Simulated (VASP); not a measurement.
# MnO2 (P-3m1) in VASP: single point with LDA

Aim: the single point of MnO2 with LDA.

Everything below comes from runs of VASP 6.6.1. Logs are shortened: lines on timing, memory, paths and dates and some standing lists are left out, and cuts for length are marked.

## 1. The cell of the first run

Symmetry: P-3m1, No. 164, trigonal system. The conventional cell has a = 2.857 Å, b = 2.857 Å, c = 4.601 Å, α = 90.00°, β = 90.00°, γ = 120.00°. Within 2.5 Å of Mn (site symmetry -3m) lie 6 O at 1.90 Å. Within 2.6 Å of O (site symmetry 3m) lie 3 Mn at 1.90 Å and 3 O at 2.51 Å.

## 2. Single point, LDA

Input file POSCAR:

```
MnO2
1.0
    2.8565781804      0.0000000000      0.0000000000
   -1.4282890902      2.4738692722      0.0000000000
    0.0000000000      0.0000000000      4.6013740589
Mn O
1 2
Direct
    0.0000000000      0.0000000000      0.5000000000
    0.6666666667      0.3333333333      0.2937074300
    0.3333333333      0.6666666667      0.7062925700
```

Input file INCAR.step1:

```
ALGO = Normal
EDIFF = 1E-6
ENCUT = 520
GGA_COMPAT = F
ISIF = 2
ISMEAR = -1
LASPH = T
LCHARG = T
LMAXMIX = 4
LORBIT = 11
LREAL = F
LWAVE = F
NBANDS = 20
NEDOS = 2001
NELM = 120
PREC = Accurate
SIGMA = 0.03
```

Input file KPOINTS.step1:

```
k-points
0
Gamma
  11 11 6
```

Input file INCAR.step2:

```
ALGO = Normal
EDIFF = 1E-6
ENCUT = 520
GGA_COMPAT = F
ICHARG = 11
ISIF = 2
ISMEAR = -5
LASPH = T
LCHARG = F
LMAXMIX = 4
LORBIT = 10
LREAL = F
LWAVE = F
NBANDS = 20
NEDOS = 1001
NELM = 120
PREC = Accurate
SIGMA = 0.03
```

Input file KPOINTS.step2:

```
k-points
0
Gamma
  17 17 9
```

Potentials or basis: VASP PAW LDA potentials, release 64 (Mn_sv, O).

Started as:

```console
cat potpaw_LDA.64/Mn_sv/POTCAR potpaw_LDA.64/O/POTCAR > POTCAR
cp INCAR.step1 INCAR
cp KPOINTS.step1 KPOINTS
mpirun -np 1 vasp_std > vasp.out
cp INCAR.step2 INCAR
cp KPOINTS.step2 KPOINTS
mpirun -np 1 vasp_std > vasp.out
```

OUTCAR:

```text
EDIFF = 1E-6
   ENCUT = 520
   ICHARG = 11
   ISIF = 2
   ISMEAR = -5
   LASPH = T
   LORBIT = 10
   LREAL = F
   NELM = 120
   PREC = Accurate

 ion  position               nearest neighbor table
   1  0.000  0.000  0.500-   2 1.90   3 1.90   2 1.90   3 1.90   2 1.90   3 1.90
   2  0.667  0.333  0.294-   1 1.90   1 1.90   1 1.90
   3  0.333  0.667  0.706-   1 1.90   1 1.90   1 1.90

  LATTYP: Found a hexagonal cell.
 ALAT       =     2.8565781804
 C/A-ratio  =     1.6107992739

  Lattice vectors:

 A1 = (   2.8565781804,   0.0000000000,   0.0000000000)
 A2 = (  -1.4282890902,   2.4738692722,   0.0000000000)
 A3 = (   0.0000000000,   0.0000000000,   4.6013740589)

Analysis of symmetry for initial positions (statically):
=====================================================================
 Subroutine PRICEL returns:
 Original cell was already a primitive cell.

 Routine SETGRP: Setting up the symmetry group for a
 hexagonal supercell.

 Subroutine GETGRP returns: Found 12 space group operations
 (whereof 12 operations were pure point group operations)
 out of a pool of 24 trial point group operations.

The static configuration has the point symmetry D_3d.

Analysis of symmetry for dynamics (positions and initial velocities):
=====================================================================
 Subroutine PRICEL returns:
 Original cell was already a primitive cell.

 Routine SETGRP: Setting up the symmetry group for a
 hexagonal supercell.

 Subroutine GETGRP returns: Found 12 space group operations
 (whereof 12 operations were pure point group operations)
 out of a pool of 24 trial point group operations.

The dynamic configuration has the point symmetry D_3d.

 Subroutine INISYM returns: Found 12 space group operations
 (whereof 12 operations are pure point group operations),
 and found     1 'primitive' translations

----------------------------------------------------------------------------------------

                                     Primitive cell

  volume of cell :      32.5170

  direct lattice vectors                    reciprocal lattice vectors
     2.856578180  0.000000000  0.000000000     0.350069187  0.202112539  0.000000000
    -1.428289090  2.473869272  0.000000000     0.000000000  0.404225078  0.000000000
     0.000000000  0.000000000  4.601374059     0.000000000  0.000000000  0.217326387

  length of vectors
     2.856578180  2.856578180  4.601374059     0.404225078  0.404225078  0.217326387

  position of ions in fractional coordinates (direct lattice)
     0.000000000  0.000000000  0.500000000
     0.666666667  0.333333333  0.293707430
     0.333333333  0.666666667  0.706292570

  ion indices of the primitive-cell ions
   primitive index   ion index
                 1           1
                 2           2
                 3           3

----------------------------------------------------------------------------------------

 KPOINTS: k-points

Automatic generation of k-mesh.
 Grid dimensions read from file:
 generate k-points for:   17   17    9

 Generating k-lattice:

  Cartesian coordinates                     Fractional coordinates (reciprocal lattice)
     0.020592305  0.011888973  0.000000000     0.058823529  0.000000000  0.000000000
     0.000000000  0.023777946  0.000000000     0.000000000  0.058823529  0.000000000
     0.000000000  0.000000000  0.024147376     0.000000000  0.000000000  0.111111111

  Length of vectors
     0.023777946  0.023777946  0.024147376

  Shift w.r.t. Gamma in fractional coordinates (k-lattice)
     0.000000000  0.000000000  0.000000000

 TETIRR: Found   3823 inequivalent tetrahedra from    15606

 Subroutine IBZKPT returns following result:
 ===========================================

 Found    261 irreducible k-points:

 Following reciprocal coordinates:
            Coordinates               Weight
  0.000000  0.000000  0.000000      1.000000
  0.058824  0.000000  0.000000      6.000000
  0.117647  0.000000  0.000000      6.000000
  0.176471  0.000000  0.000000      6.000000
  0.235294  0.000000  0.000000      6.000000
  0.294118  0.000000  0.000000      6.000000
[... 16 lines left out ...]
  0.411765  0.117647  0.000000     12.000000
  0.176471  0.176471  0.000000      6.000000
 [... further k-points ...]
   k-points           NKPTS =    261   k-points in BZ     NKDIM =    261   number of bands    NBANDS=     20
   number of dos      NEDOS =   1001   number of ions     NIONS =      3
   total plane-waves  NPLWV =  20736
   dimension x,y,z NGX =    24 NGY =   24 NGZ =   36
   dimension x,y,z NGXF=    48 NGYF=   48 NGZF=   72
   ions per type =               1   2
   NGX,Y,Z   is equivalent  to a cutoff of  13.97, 13.97, 13.01 a.u.
   NGXF,Y,Z  is equivalent  to a cutoff of  27.93, 27.93, 26.01 a.u.
 SYSTEM =  unknown system
   PREC   = accura    normal or accurate (medium, high low for compatibility)
   ISTART =      0    job   : 0-new  1-cont  2-samecut
   ICHARG =     11    charge: 1-file 2-atom 10-const
   ISPIN  =      1    spin polarized calculation?
   LNONCOLLINEAR =      F non collinear calculations
   LSORBIT =      F    spin-orbit coupling
   LASPH  =      T    aspherical Exc in radial PAW
   ENCUT  =  520.0 eV  38.22 Ry    6.18 a.u.   5.31  5.31  8.56*2*pi/ulx,y,z
   NELM   =    120;   NELMIN=  2; NELMDL=  0     # of ELM steps
   EDIFF  = 0.1E-05   stopping-criterion for ELM
   LREAL  =      F    real-space projection
   EDIFFG = 0.1E-04   stopping-criterion for IOM
   NSW    =      0    number of steps for IOM
   IBRION =     -1    ionic relax: 0-MD 1-quasi-New 2-CG
   NFREE  =      0    steps in history (QN), initial steepest desc. (CG)
   ISIF   =      2    stress and relaxation
   ISYM   =      2    0-nonsym 1-usesym 2-fastsym
   POTIM  = 0.5000    time-step for ionic-motion
   TEBEG  =    0.0;   TEEND  =   0.0 temperature during run
   PSTRESS=    0.0 pullay stress
   NELECT =      27.0000    total number of electrons
   NUPDOWN=      -1.0000    fix difference up-down
   EMIN   =  10.00;   EMAX   =-10.00  energy-range for DOS
   EFERMI =   0.00;   METHOD = LEGACY
   ISMEAR =    -5;   SIGMA  =   0.03  broadening in eV -4-tet -1-fermi 0-gaus
   EFERMI_NEDOS =   21; number of points for ismear=-14 and -15
   IALGO  =     38    algorithm
   IMIX   =      4    mixing-type and parameters
     AMIX     =   0.40;   BMIX     =  1.00
     AMIX_MAG =   1.60;   BMIX_MAG =  1.00
  volume/ion in A,a.u.               =      10.84        73.15
  Fermi-wavevector in a.u.,A,eV,Ry     =   1.538719  2.907757 32.213913  2.367656
  Thomas-Fermi vector in A             =   2.645048
   LORBIT       =     10    0 simple, 1 ext, 2 COOP (PROOUT), +10 PAW based schemes
   GGA     = CA    functional components
   LHFCALC =     F    Hartree Fock is set to
   AEXX    =    0.0000 exact exchange contribution
   IVDW    =     0    specifies the selected vdW correction
   LEPSILON=     F    determine dielectric tensor
   LRPA    =     F    only Hartree local field effects (RPA)
 non-spin polarized calculation
 Fermi weights with tetrahedron method with Bloechl corrections
  energy-cutoff  :      520.00
  volume of cell :       32.52
 maximum number of plane-waves:       890
 NGX is ok and might be reduce to    24

 number of electron      27.0000027 magnetization

 Free energy of the ion-electron system (eV)
  ---------------------------------------------------
  ext. energy  EPLUGINS =         0.00000000
  ---------------------------------------------------
  free energy    TOTEN  =       -25.46013132 eV

  energy without entropy =      -25.46013132  energy(sigma->0) =      -25.46013132

 E-fermi :   4.3100     XC(G=0): -11.5024

 val. band max:        4.3121732120   @ k =  -0.1765  -0.4706   0.4444
 cond. band min:       4.3131235811   @ k =   0.2353   0.0000   0.1111
 fundamental gap:      0.0009503691
 Fermi energy:         4.3099714863

 k-point     1 :       0.0000    0.0000    0.0000
  band No.  band energies     occupation
      1     -74.8226      2.00000
      2     -44.0560      2.00000
      3     -44.0560      2.00000
      4     -43.8743      2.00000
      5     -15.3984      2.00000
      6     -13.0608      2.00000
[... 12 lines left out ...]
     19      14.4429      0.00000
     20      18.6486      0.00000

 k-point     2 :       0.0588    0.0000    0.0000
  band No.  band energies     occupation
      1     -74.8219      2.00000
      2     -44.0630      2.00000
      3     -44.0578      2.00000
      4     -43.8739      2.00000
      5     -15.3530      2.00000
      6     -13.0747      2.00000
[... 12 lines left out ...]
     19      14.6218      0.00000
     20      18.6652      0.00000

 k-point     3 :       0.1176    0.0000    0.0000
  band No.  band energies     occupation
      1     -74.8198      2.00000
      2     -44.0817      2.00000
      3     -44.0620      2.00000
      4     -43.8707      2.00000
      5     -15.2200      2.00000
      6     -13.1132      2.00000
[... 12 lines left out ...]
     19      15.1104      0.00000
     20      18.7148      0.00000

 k-point     4 :       0.1765    0.0000    0.0000
  band No.  band energies     occupation
      1     -74.8167      2.00000
      2     -44.1088      2.00000
      3     -44.0681      2.00000
      4     -43.8660      2.00000
      5     -15.0114      2.00000
      6     -13.1724      2.00000
[... 429 lines left out ...]
 k-point    23 :       0.4118    0.1176    0.0000
  band No.  band energies     occupation
      1     -74.8008      2.00000
      2     -44.2340      2.00000
      3     -44.1134      2.00000
      4     -43.8420      2.00000
      5     -13.7283      2.00000
      6     -13.5563      2.00000
[... 12 lines left out ...]
     19      16.8105      0.00000
     20      18.6095      0.00000

 k-point    24 :       0.1765    0.1765    0.0000
  band No.  band energies     occupation
      1     -74.8082      2.00000
      2     -44.1726      2.00000
      3     -44.0962      2.00000
      4     -43.8532      2.00000
      5     -14.3953      2.00000
      6     -13.3403      2.00000
[... 12 lines left out ...]
     19      17.5653      0.00000
     20      18.7733      0.00000

 [... further k-points ...]

------------------------ aborting loop because EDIFF is reached ----------------------------------------

  FORCE on cell =-STRESS in cart. coord.  units (eV):
  Direction    XX          YY          ZZ          XY          YZ          ZX
  --------------------------------------------------------------------------------------
  -------------------------------------------------------------------------------------
  Total       -4.7862045     -4.7862045     -2.0794911      0.0000000      0.0000000      0.0000000
  in kB     -235.8258641   -235.8258641   -102.4606855      0.0000000      0.0000000      0.0000000
  external PRESSURE =    -191.3708046 kB  Pullay stress =       0.0000000 kB

 VOLUME and BASIS-vectors are now :
 -----------------------------------------------------------------------------
  energy-cutoff  :      520.00
  volume of cell :       32.52
      direct lattice vectors                 reciprocal lattice vectors
     2.856578180  0.000000000  0.000000000     0.350069187  0.202112539  0.000000000
    -1.428289090  2.473869272  0.000000000     0.000000000  0.404225078  0.000000000
     0.000000000  0.000000000  4.601374059     0.000000000  0.000000000  0.217326387

 POSITION                                       TOTAL-FORCE (eV/Angst)
 -----------------------------------------------------------------------------------
      0.00000      0.00000      2.30069        -0.000000      0.000000      0.000000
      1.42829      0.82462      1.35146        -0.000000      0.000000      0.906337
     -0.00000      1.64925      3.24992         0.000000     -0.000000     -0.906337
 -----------------------------------------------------------------------------------
    total drift:                               -0.000000      0.000000      0.000000

  FREE ENERGIE OF THE ION-ELECTRON SYSTEM (eV)
  ---------------------------------------------------
  free  energy   TOTEN  =       -25.4601313158 eV

  energy  without entropy=      -25.4601313158  energy(sigma->0) =      -25.46013132

 total charge

# of ion       s       p       d       tot
------------------------------------------
    1        2.194   6.094   4.552  12.841
    2        1.572   3.359   0.000   4.931
    3        1.572   3.359   0.000   4.931
--------------------------------------------------
tot          5.339  12.812   4.552  22.703
```

Run time: 2.1 min. Hardware: 1 thread of AMD EPYC 9R45 (Zen 5), shared host; peak memory 0.24 GiB.

What came out:

* Valence electrons inside the program's atomic spheres: Mn 12.84; O 4.93

Caveat: an odd number of electrons without spin polarisation forces a metal; a magnetic or distorted state may lie lower; the run has no spin polarisation; semilocal functionals often make such compounds metallic where correlation or magnetic order opens a gap, which also shifts bond lengths.
